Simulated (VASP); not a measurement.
Set up this calculation in VASP 6.6.1, as the native input.

```yaml
Task: single point
Functional: PBE
Potentials_or_basis: VASP PAW PBE potentials, release 64 (C, H)
Cutoff: 520 eV
k_mesh: 4 × 4 × 3
Occupations: gaussian, width 0.1 eV
Spin: no spin polarisation
Dipole_correction: no
Further_INCAR_settings: LREAL = Auto; ALGO = Normal; EDIFF = 1e-07; NBANDS = 76
```

The structure of HC28 (a cell with a defect) lies in POSCAR:

```
HC28
1.0
    4.9330655670     -4.2721600996      0.0000000000
   -6.1663319588     -2.1360800497      0.0000000000
    0.0000000000      0.0000000000     -8.4654494173
C H
28 1
Direct
    0.6168182911      0.8500226890      0.7524699146
    0.1924186826      0.7063455239      0.7580900533
    0.7634229811      0.5575370648      0.7524624726
    0.3366461362      0.4210108181      0.7580457556
    0.9070859255      0.2767858359      0.7580520163
    0.4787118700      0.1347193190      0.7653083352
    0.0558959215     -0.0033989014      0.7524637720
    0.5198572396      0.8705744168      0.2479821090
    0.0913690196      0.7276702576      0.2479189109
    0.6626408609      0.5847534383      0.2479795102
    0.2341328806      0.4419763434      0.2480183740
    0.8055862134      0.2991529847      0.2480078607
    0.3770115726      0.1562526659      0.2480125858
   -0.0515055818      0.0135079636      0.2479842353
    0.3825560106      0.6603064692      0.7574563008
    0.9531183159      0.5129662442      0.7574518119
    0.5271236030      0.3726927630      0.7601537358
    0.1004627033      0.2308753586      0.7574235795
    0.6682807214      0.0863000272      0.7601788969
    0.2407317165      0.9451493011      0.7601935447
    0.8120366035      0.8013869252      0.7158039345
    0.4721899990      0.6324546345      0.2480057344
    0.0436783648      0.4895818548      0.2479775020
    0.6150767374      0.3466820938      0.2480189647
    0.1866013863      0.2039539684      0.2480184922
    0.7579453315      0.0610792638      0.2480134127
    0.3293934614      0.9181815997      0.2479881335
    0.9008629983      0.7753019574      0.2479226910
    0.8121198628      0.8013959619      0.5824133790
```

One way to write it, as run:

INCAR

```
PREC     = Accurate       # precision mode
ENCUT    = 520            # plane-wave cutoff, eV
EDIFF    = 1E-7           # SCF threshold, eV
ISMEAR   = 0              # smearing method
SIGMA    = 0.1            # smearing width, eV
LREAL    = Auto         
LASPH    = True           # aspherical terms in the spheres
NELM     = 60             # most SCF steps
ALGO     = Normal         # electronic algorithm
ISIF     = 2              # what is computed and relaxed
LWAVE    = False          # write WAVECAR
LCHARG   = False          # write CHGCAR
GGA      = PE             # functional
NBANDS   = 76             # bands
```

KPOINTS

```
Automatic mesh
0
Gamma
  4 4 3
```

Potentials or basis: VASP PAW PBE potentials, release 64 (C, H).

Launch:

```sh
$ cat potpaw_PBE.64/C/POTCAR potpaw_PBE.64/H/POTCAR > POTCAR
$ mpirun -np 1 vasp_std > vasp.out
```

It gave:

- Pressure: 1.4 GPa
- Largest force: 0.027 eV/Å
- Band gap on the k mesh: zero (an odd number of electrons rules out a gap without spin polarisation)

Caveat: an odd number of electrons without spin polarisation forces a metal; a magnetic or distorted state may lie lower.

It took 10 min on 1 thread of AMD EPYC 9R45 96-Core Processor (Zen 5), with other jobs on the host, peak memory 0.58 GiB.
